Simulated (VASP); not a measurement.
# LaB2N3 (P-3m1) in VASP: a series of runs, part 2 of 2

VASP 6.6.1. Earlier steps stand in the parts before.

## Step 3: Relaxation of cell and atoms, PBEsol

This run uses another cell than the first one, of 12.90 Å³/atom.

Contents of INCAR:

```
SYSTEM = LaB2N3
PREC = Accurate
ENCUT = 600
EDIFF = 1E-6
ISMEAR = -1
SIGMA = 0.03
LREAL = .FALSE.
LASPH = .TRUE.
NELM = 100
ALGO = Normal
ISIF = 3
LWAVE = .FALSE.
LCHARG = .FALSE.
GGA = PS
IBRION = 2
NSW = 100
EDIFFG = -0.01
```

Contents of KPOINTS:

```
Automatic mesh
0
G
  9 9 4
  0 0 0
```

Contents of POSCAR:

```
LaB2N3
1.0
    3.3172199800      0.0000000000      0.0000000000
   -1.6586099900      2.8727967800      0.0000000000
    0.0000000000      0.0000000000      8.1197854000
La B N
1 2 3
Direct
    0.0000000000      0.0000000000      0.0000000000
    0.3333333300      0.6666666700      0.6559942900
    0.6666666700      0.3333333300      0.3440057100
    0.3333333300      0.6666666700      0.1659022100
    0.6666666700      0.3333333300      0.8340977900
    0.0000000000      0.0000000000      0.5000000000
```

Potentials or basis: VASP PAW PBE potentials, release 64 (La, B, N).

Run with:

```sh
$ cat potpaw_PBE.64/La/POTCAR potpaw_PBE.64/B/POTCAR potpaw_PBE.64/N/POTCAR > POTCAR
$ mpirun -np 1 vasp_std > vasp.out
```

OUTCAR:

```text
SYSTEM = LaB2N3
   PREC = Accurate
   ENCUT = 600
   EDIFF = 1E-6
   ISMEAR = -1
   LREAL = .FALSE.
   LASPH = .TRUE.
   NELM = 100
   ISIF = 3
   GGA = PS
   IBRION = 2
   NSW = 100
   EDIFFG = -0.01

 ion  position               nearest neighbor table
   1  0.000  0.000  0.000-   4 2.34   5 2.34   5 2.34   4 2.34   5 2.34   4 2.34
   2  0.333  0.667  0.656-
   3  0.667  0.333  0.344-
   4  0.333  0.667  0.166-   1 2.34   1 2.34   1 2.34
   5  0.667  0.333  0.834-   1 2.34   1 2.34   1 2.34
   6  0.000  0.000  0.500-

  LATTYP: Found a hexagonal cell.
 ALAT       =     3.3172199800
 C/A-ratio  =     2.4477681459

  Lattice vectors:

 A1 = (   3.3172199800,   0.0000000000,   0.0000000000)
 A2 = (  -1.6586099900,   2.8727967800,   0.0000000000)
 A3 = (   0.0000000000,   0.0000000000,   8.1197854000)

[... 315 lines left out ...]
      6      -2.5143      2.00000
[... 541 lines left out ...]
     19      12.2164      0.00000
     20      12.2625      0.00000

 [... further k-points ...]

[... ionic steps 4 to 19 ...]

--------------------------------------- Ionic step       20  -------------------------------------------

 number of electron      32.0000001 magnetization

------------------------ aborting loop because EDIFF is reached ----------------------------------------
[... 75 lines left out ...]
--------------------------------------- Ionic step       22  -------------------------------------------

 number of electron      32.0000001 magnetization

 Free energy of the ion-electron system (eV)
  ---------------------------------------------------
  ext. energy  EPLUGINS =         0.00000000
  ---------------------------------------------------
  free energy    TOTEN  =       -42.86223289 eV

  energy without entropy =      -42.85553446  energy(sigma->0) =      -42.85888368

 E-fermi :  10.2251     XC(G=0): -12.8125

 val. band max:       10.2127798777   @ k =   0.0000   0.1111   0.2500
 cond. band min:      10.2261402740   @ k =   0.1111   0.0000   0.5000
 fundamental gap:      0.0133603963
 Fermi energy:        10.2250955658

 k-point     1 :       0.0000    0.0000    0.0000
  band No.  band energies     occupation
      1     -23.5484      2.00000
      2      -9.4659      2.00000
      3      -8.3977      2.00000
      4      -4.9184      2.00000
      5      -4.0418      2.00000
      6      -0.9504      2.00000
[... 576 lines left out ...]
  FREE ENERGIE OF THE ION-ELECTRON SYSTEM (eV)
  ---------------------------------------------------
  free  energy   TOTEN  =       -42.8622328911 eV

  energy  without entropy=      -42.8555344618  energy(sigma->0) =      -42.85888368

 reached required accuracy - stopping structural energy minimisation
```

OSZICAR:

```text
N       E                     dE             d eps       ncg     rms          rms(c)
DAV:   1     0.287393259773E+03    0.28739E+03   -0.14611E+04  1784   0.243E+03
DAV:   2     0.374565951601E+02   -0.24994E+03   -0.23372E+03  2184   0.357E+02
DAV:   3    -0.329221398099E+02   -0.70379E+02   -0.67215E+02  2644   0.184E+02
[... 278 lines left out ...]
DAV:   2    -0.428623978673E+02   -0.11930E-03   -0.28107E-03  2888   0.600E-01    0.807E-02
DAV:   3    -0.428622380738E+02    0.15979E-03   -0.83585E-04  2972   0.251E-01    0.190E-02
DAV:   4    -0.428622350069E+02    0.30669E-05   -0.12921E-04  2640   0.988E-02    0.909E-03
DAV:   5    -0.428622332809E+02    0.17261E-05   -0.92192E-06  2308   0.291E-02    0.446E-03
DAV:   6    -0.428622328911E+02    0.38981E-06   -0.37653E-06  1712   0.141E-02
  22 F= -.42862233E+02 E0= -.42858884E+02  d E =-.177587E-03
```

Run time: 25 min. Hardware: 1 thread of Intel Xeon 6975P-C (Granite Rapids), shared host; peak memory 0.3 GiB.

What came out:

```yaml
Free_energy: -42.8622 eV
Relaxed_volume: 8.64 Å³/atom
Relaxed_cell: a = 2.731 Å, b = 2.731 Å, c = 8.029 Å, α = 90.00°, β = 90.00°, γ = 120.00°
Space_group_after_relaxing_to_0.1_Å: P-3m1 (No. 164)
Energy_gained_by_relaxing: 1193.9 meV/atom
Ionic_steps: 22
Pressure_after_relaxing: 0.0 GPa
Largest_force_after_relaxing: 0.008 eV/Å
Band_gap_on_the_k_mesh: zero (bands 16 and 17 overlap by 1.44 eV)
```

Forces on the atoms (eV/Å):
```
La   0.000  0.000  0.000
B    0.000  0.000  0.002
B    0.000  0.000 -0.002
N    0.000  0.000  0.008
N    0.000  0.000 -0.008
N    0.000  0.000  0.000
```

Stress tensor (GPa, compression positive):
```
-0.08  0.00  0.00
 0.00 -0.08  0.00
 0.00  0.00  0.15
```

Step by step:
| step | energy change (eV) | largest force (eV/Å) | pressure (GPa) | volume (Å³) |
| --- | --- | --- | --- | --- |
| 1 | 0.0000 | 3.6313 | -16.58 | 77.38 |
| 2 | -2.7652 | 4.3506 | -5.20 | 63.20 |
| 3 | -3.1877 | 3.9570 | 16.06 | 54.88 |
| 4 | -4.1583 | 0.6377 | 5.48 | 53.15 |
| 5 | -4.1597 | 0.6297 | 5.37 | 53.08 |
| 6 | -5.6323 | 0.5494 | -9.67 | 54.06 |
| 7 | -6.4266 | 1.4591 | -6.93 | 54.57 |
| 8 | -6.6299 | 1.0506 | -13.65 | 54.68 |
| 9 | -6.6180 | 1.1605 | 16.87 | 49.14 |
| 10 | -6.8356 | 1.0677 | -0.54 | 51.84 |
| 11 | -6.9978 | 0.7302 | 0.40 | 51.38 |
| 12 | -7.1116 | 0.2141 | 4.05 | 50.53 |
| 13 | -7.1381 | 0.5271 | -2.83 | 52.15 |
| 14 | -7.1454 | 0.3016 | -0.74 | 51.61 |
| 15 | -7.1603 | 0.1061 | 1.06 | 51.51 |
| 16 | -7.1605 | 0.0996 | 1.26 | 51.49 |
| 17 | -7.1617 | 0.0919 | -1.01 | 52.06 |
| 18 | -7.1626 | 0.0417 | -0.11 | 51.83 |
| 19 | -7.1629 | 0.0327 | 0.02 | 51.82 |
| 20 | -7.1629 | 0.0375 | 0.15 | 51.80 |
| 21 | -7.1631 | 0.0138 | 0.10 | 51.82 |
| 22 | -7.1631 | 0.0084 | 0.00 | 51.85 |

Final structure:
```yaml
crystal:
  lattice:
    - [2.73057, 0.00000, 0.00000]
    - [-1.36529, 2.36474, 0.00000]
    - [0.00000, 0.00000, 8.02947]
  atoms:
    - { symbol: La, position: [0.00000, 0.00000, 0.00000] }
    - { symbol: B, position: [0.33333, 0.66667, 0.67173] }
    - { symbol: B, position: [0.66667, 0.33333, 0.32827] }
    - { symbol: N, position: [0.33333, 0.66667, 0.25786] }
    - { symbol: N, position: [0.66667, 0.33333, 0.74214] }
    - { symbol: N, position: [0.00000, 0.00000, 0.50000] }
```

Levels at points of the mesh, in eV from the Fermi level:
| k point | band 14 | band 15 | band 16 | band 17 | band 18 | band 19 |
| --- | --- | --- | --- | --- | --- | --- |
| (0.00, 0.00, 0.00) | 0.37 | 0.53 | 0.53 | 1.05 | 1.29 | 2.95 |
| (0.00, 0.00, 0.50) | -0.06 | 0.53 | 0.53 | 0.88 | 1.07 | 2.90 |

Caveat: the volume moved by over 15 % at a fixed basis, so the end points are rough; the PAW data sets were made with another functional, which shifts forces and pressure a little; spin-orbit coupling is left out, which moves the levels of the heavy elements.

The gap in the log of VASP goes by the Fermi energy; the results here count the filled bands.